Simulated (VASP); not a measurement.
# Ti9Si in VASP: single point with PBE+D3(BJ)

Aim: the single point of Ti9Si with PBE+D3(BJ).

Program: VASP 6.6.1. These are calculated values, not measurements. Logs are shortened: lines on timing, memory, paths and dates and some standing lists are left out, and cuts for length are marked.

## (1) The cell of the first run

The cell holds a slab with vacuum, 10 atoms: a = 4.495 Å, b = 5.288 Å, c = 22.413 Å, α = 90.00°, β = 90.00°, γ = 115.15°.

## (2) Single point, PBE+D3(BJ)

INCAR reads:

```
  PREC = Accurate
  ENCUT = 520
  EDIFF = 1E-6
  ISMEAR = 0
  SIGMA = 0.1
  LREAL = F
  LASPH = T
  NELM = 80
  ALGO = Normal
  ISIF = 2
  LWAVE = F
  LCHARG = F
  LDIPOL = T
  IDIPOL = 3
  DIPOL = 0.5 0.5 0.321
  GGA = PE
  IVDW = 12
  NBANDS = 67
```

KPOINTS reads:

```
Automatic mesh
0
Gamma
  7 6 1
```

POSCAR reads:

```
Ti9Si
1.0
    4.4945043382      0.0000000000      0.0000000000
   -2.2472521691      4.7862921018      0.0000000000
    0.0000000000      0.0000000000     22.4132660637
Ti Si
9 1
Direct
    0.5255594000      0.0511188000      0.1784657349
    0.8306712800      0.6613425600      0.1953093904
    0.1357831600      0.2715663200      0.2121530459
    0.3562306800      0.7124613600      0.2795276677
    0.6645445056      0.3290253357      0.2959575213
    0.9709277949      0.9415834331      0.3131009545
    0.1918593660      0.3842771862      0.3807438705
    0.5022405383      0.0046866772      0.3942145273
    0.8055868414      0.6113259178      0.4155247181
    1.5555868414      1.1113259178      0.5404507326
```

Potentials or basis: VASP PAW PBE potentials, release 64 (Ti_sv, Si).

Started as:

```console
> cat potpaw_PBE.64/Ti_sv/POTCAR potpaw_PBE.64/Si/POTCAR > POTCAR
> mpirun -np 1 vasp_std > vasp.out
```

OUTCAR:

```text
PREC = Accurate
   ENCUT = 520
   EDIFF = 1E-6
   ISMEAR = 0
   LREAL = F
   LASPH = T
   NELM = 80
   ISIF = 2
   GGA = PE
   IVDW = 12
 IVDW          = 12

 ion  position               nearest neighbor table
   1  0.526  0.051  0.178-   3 2.59   3 2.59   4 2.79
   2  0.831  0.661  0.195-   5 2.76
   3  0.136  0.272  0.212-   4 2.59   1 2.59   1 2.59   6 2.76
   4  0.356  0.712  0.280-   3 2.59   6 2.61   6 2.61   7 2.76   1 2.79
   5  0.665  0.329  0.296-   8 2.69   2 2.76
   6  0.971  0.942  0.313-   7 2.61   4 2.61   4 2.61   3 2.76   9 2.79   8 2.91   8 2.91
   7  0.192  0.384  0.381-   6 2.61   9 2.61   9 2.62   4 2.76   8 2.90   8 2.91
   8  0.502  0.005  0.394-   5 2.69   7 2.90   6 2.91   7 2.91   6 2.91
   9  0.806  0.611  0.416-   7 2.61   7 2.62   6 2.79
  10  0.556  0.111  0.540-

  LATTYP: Found a base centered orthorhombic cell.
 ALAT       =     4.4945043382
 B/A-ratio  =     2.1298420211
 C/A-ratio  =     4.9868159817

  Lattice vectors:

 A1 = (   2.2472521691,  -4.7862921018,   0.0000000000)
 A2 = (   2.2472521691,   4.7862921018,   0.0000000000)
 A3 = (   0.0000000000,   0.0000000000,  22.4132660637)

Analysis of symmetry for initial positions (statically):
=====================================================================
 Subroutine PRICEL returns:
 Original cell was already a primitive cell.

 Routine SETGRP: Setting up the symmetry group for a
 base centered orthorhombic supercell.

 Subroutine GETGRP returns: Found  1 space group operations
 (whereof  1 operations were pure point group operations)
 out of a pool of  8 trial point group operations.

The static configuration has the point symmetry C_1 .

Analysis of symmetry for dynamics (positions and initial velocities):
=====================================================================
 Subroutine PRICEL returns:
 Original cell was already a primitive cell.

 Routine SETGRP: Setting up the symmetry group for a
 base centered orthorhombic supercell.

 Subroutine GETGRP returns: Found  1 space group operations
 (whereof  1 operations were pure point group operations)
 out of a pool of  8 trial point group operations.

The dynamic configuration has the point symmetry C_1 .

 Subroutine INISYM returns: Found  1 space group operations
 (whereof  1 operations are pure point group operations),
 and found     1 'primitive' translations

----------------------------------------------------------------------------------------

                                     Primitive cell

  volume of cell :     482.1544

  direct lattice vectors                    reciprocal lattice vectors
     4.494504338  0.000000000  0.000000000     0.222493945  0.104464999  0.000000000
    -2.247252169  4.786292102  0.000000000     0.000000000  0.208929998  0.000000000
     0.000000000  0.000000000 22.413266064     0.000000000  0.000000000  0.044616434

  length of vectors
     4.494504338  5.287601951 22.413266064     0.245797664  0.208929998  0.044616434

  position of ions in fractional coordinates (direct lattice)
     0.525559400  0.051118800  0.178465735
     0.830671280  0.661342560  0.195309390
     0.135783160  0.271566320  0.212153046
     0.356230680  0.712461360  0.279527668
     0.664544506  0.329025336  0.295957521
     0.970927795  0.941583433  0.313100955
     0.191859366  0.384277186  0.380743870
     0.502240538  0.004686677  0.394214527
     0.805586841  0.611325918  0.415524718
     0.555586841  0.111325918  0.540450733

  ion indices of the primitive-cell ions
   primitive index   ion index
                 1           1
                 2           2
                 3           3
                 4           4
                 5           5
                 6           6
                 7           7
                 8           8
                 9           9
                10          10

----------------------------------------------------------------------------------------

 KPOINTS: Automatic mesh

[... 31 lines left out ...]
|                                                                             |
|     Results are often still useful ...                                      |
|                                                                             |
 -----------------------------------------------------------------------------

 WARNING: IBZKPT: internal override: KBLOWUP is changed to .FALSE.
      ... skipping the blow-up phase ...

 Subroutine IBZKPT returns following result:
 ===========================================

 Found     22 irreducible k-points:

 Following reciprocal coordinates:
            Coordinates               Weight
  0.000000  0.000000  0.000000      1.000000
  0.142857  0.000000  0.000000      2.000000
  0.285714  0.000000  0.000000      2.000000
  0.428571  0.000000  0.000000      2.000000
  0.000000  0.166667  0.000000      2.000000
  0.142857  0.166667  0.000000      2.000000
[... 14 lines left out ...]
  0.285714  0.500000  0.000000      2.000000
  0.428571  0.500000  0.000000      2.000000
   k-points           NKPTS =     22   k-points in BZ     NKDIM =     22   number of bands    NBANDS=     67
   number of dos      NEDOS =    301   number of ions     NIONS =     10
   total plane-waves  NPLWV = 241920
   dimension x,y,z NGX =    36 NGY =   40 NGZ =  168
   dimension x,y,z NGXF=    72 NGYF=   80 NGZF=  336
   ions per type =               9   1
   NGX,Y,Z   is equivalent  to a cutoff of  13.32, 12.58, 12.46 a.u.
   NGXF,Y,Z  is equivalent  to a cutoff of  26.63, 25.15, 24.92 a.u.
 SYSTEM =  unknown system
   PREC   = accura    normal or accurate (medium, high low for compatibility)
   ISTART =      0    job   : 0-new  1-cont  2-samecut
   ICHARG =      2    charge: 1-file 2-atom 10-const
   ISPIN  =      1    spin polarized calculation?
   LNONCOLLINEAR =      F non collinear calculations
   LSORBIT =      F    spin-orbit coupling
   LASPH  =      T    aspherical Exc in radial PAW
   ENCUT  =  520.0 eV  38.22 Ry    6.18 a.u.   8.36  9.83 41.67*2*pi/ulx,y,z
   NELM   =     80;   NELMIN=  2; NELMDL= -5     # of ELM steps
   EDIFF  = 0.1E-05   stopping-criterion for ELM
   LREAL  =      F    real-space projection
   EDIFFG = 0.1E-04   stopping-criterion for IOM
   NSW    =      0    number of steps for IOM
   IBRION =     -1    ionic relax: 0-MD 1-quasi-New 2-CG
   NFREE  =      0    steps in history (QN), initial steepest desc. (CG)
   ISIF   =      2    stress and relaxation
   ISYM   =      2    0-nonsym 1-usesym 2-fastsym
   POTIM  = 0.5000    time-step for ionic-motion
   TEBEG  =    0.0;   TEEND  =   0.0 temperature during run
   PSTRESS=    0.0 pullay stress
   NELECT =     112.0000    total number of electrons
   NUPDOWN=      -1.0000    fix difference up-down
   EMIN   =  10.00;   EMAX   =-10.00  energy-range for DOS
   EFERMI =   0.00;   METHOD = LEGACY
   ISMEAR =     0;   SIGMA  =   0.10  broadening in eV -4-tet -1-fermi 0-gaus
   EFERMI_NEDOS =   21; number of points for ismear=-14 and -15
   IALGO  =     38    algorithm
   IMIX   =      4    mixing-type and parameters
     AMIX     =   0.40;   BMIX     =  1.00
     AMIX_MAG =   1.60;   BMIX_MAG =  1.00
  volume/ion in A,a.u.               =      48.22       325.37
  Fermi-wavevector in a.u.,A,eV,Ry     =   1.006357  1.901739 13.779363  1.012755
  Thomas-Fermi vector in A             =   2.139094
   LORBIT       =      0    0 simple, 1 ext, 2 COOP (PROOUT), +10 PAW based schemes
   GGA     = PE    functional components
   LHFCALC =     F    Hartree Fock is set to
   AEXX    =    0.0000 exact exchange contribution
   IVDW    =    12    specifies the selected vdW correction
   LEPSILON=     F    determine dielectric tensor
   LRPA    =     F    only Hartree local field effects (RPA)
 non-spin polarized calculation
 Gauss-broadening in eV      SIGMA  =   0.10
  energy-cutoff  :      520.00
  volume of cell :      482.15
 maximum number of plane-waves:     13031
 NGX is ok and might be reduce to    36

 dipolmoment           0.000000      0.000000     -0.017751 electrons x Angstroem

 number of electron     112.0000010 magnetization

 dipolmoment           0.000000      0.000000      0.067492 electrons x Angstroem

 Free energy of the ion-electron system (eV)
  ---------------------------------------------------
  ext. energy  EPLUGINS =         0.00000000
  ---------------------------------------------------
  free energy    TOTEN  =       -68.23432021 eV

  energy without entropy =      -68.14979400  energy(sigma->0) =      -68.19205711

 E-fermi :   0.2820     XC(G=0):  -5.2448

 val. band max:        0.2811184476   @ k =   0.4286   0.3333   0.0000
 cond. band min:       0.2822191138   @ k =   0.4286   0.5000   0.0000
 fundamental gap:      0.0011006662
 Fermi energy:         0.2819880777

 k-point     1 :       0.0000    0.0000    0.0000
  band No.  band energies     occupation
      1     -56.5981      2.00000
      2     -56.5912      2.00000
      3     -56.5047      2.00000
      4     -56.4995      2.00000
      5     -56.3494      2.00000
      6     -56.2619      2.00000
[... 1529 lines left out ...]
     66       1.2099      0.00000
     67       1.3299      0.00000

------------------------ aborting loop because EDIFF is reached ----------------------------------------

 vacuum level on the upper side and lower side of the slab       (xc-potential included)         0.033        -0.515

 Edisp (eV)   -4.16175

 E8    (eV) :    -2.0358

  FORCE on cell =-STRESS in cart. coord.  units (eV):
  Direction    XX          YY          ZZ          XY          YZ          ZX
  --------------------------------------------------------------------------------------
  -------------------------------------------------------------------------------------
  Total      -7.00173    -7.55072    -7.30893     0.00507     0.85700     0.00958
  in kB     -23.26642   -25.09071   -24.28723     0.01686     2.84777     0.03183
  external pressure =      -24.21 kB  Pullay stress =        0.00 kB

 VOLUME and BASIS-vectors are now :
 -----------------------------------------------------------------------------
  energy-cutoff  :      520.00
  volume of cell :      482.15
      direct lattice vectors                 reciprocal lattice vectors
     4.494504338  0.000000000  0.000000000     0.222493945  0.104464999  0.000000000
    -2.247252169  4.786292102  0.000000000     0.000000000  0.208929998  0.000000000
     0.000000000  0.000000000 22.413266064     0.000000000  0.000000000  0.044616434

 POSITION                                       TOTAL-FORCE (eV/Angst)
 -----------------------------------------------------------------------------------
      2.24725      0.24467      4.00000        -0.001322     -0.032871     -0.069170
      2.24725      3.16538      4.37752        -0.000753     -0.256235      0.381787
      0.00000      1.29980      4.75504         0.000124      0.098759     -0.126879
      0.00000      3.41005      6.26513         0.005733      0.240991     -0.167604
      2.24740      1.57481      6.63337        -0.003877      0.076813     -0.070629
      2.24786      4.50669      7.01761        -0.000033     -0.151719     -0.023734
     -0.00125      1.83926      8.53371         0.003966     -0.183656      0.642583
      2.24679      0.02243      8.83564        -0.003235     -0.041888      1.143180
      2.24691      2.92598      9.31327        -0.002662      0.144303      0.430845
      2.24691      0.53284     12.11327         0.002059      0.105503     -2.140380
 -----------------------------------------------------------------------------------
    total drift:                                0.001339      0.000146     -0.000393

  FREE ENERGIE OF THE ION-ELECTRON SYSTEM (eV)
  ---------------------------------------------------
  free  energy   TOTEN  =       -72.3960721587 eV

  energy  without entropy=      -72.3115459499  energy(sigma->0) =      -72.35380905

 vacuum level on the upper side and lower side of the slab         4.685         4.130
```

Wall time 20 min (1 thread of Intel Xeon 6975P-C (Granite Rapids), shared host); peak memory 0.81 GiB.

Results:

- Free energy: -72.3961 eV
- Largest force: 2.143 eV/Å
- Band gap on the k mesh: zero (bands 56 and 57 overlap by 0.16 eV)
- Dispersion energy per atom: -0.416 eV

Forces in eV/Å, atoms in the order of the input:
```
Ti  -0.001 -0.033 -0.069
Ti  -0.001 -0.256  0.382
Ti   0.000  0.099 -0.127
Ti   0.006  0.241 -0.168
Ti  -0.004  0.077 -0.071
Ti   0.000 -0.152 -0.024
Ti   0.004 -0.184  0.643
Ti  -0.003 -0.042  1.143
Ti  -0.003  0.144  0.431
Si   0.002  0.106 -2.140
```
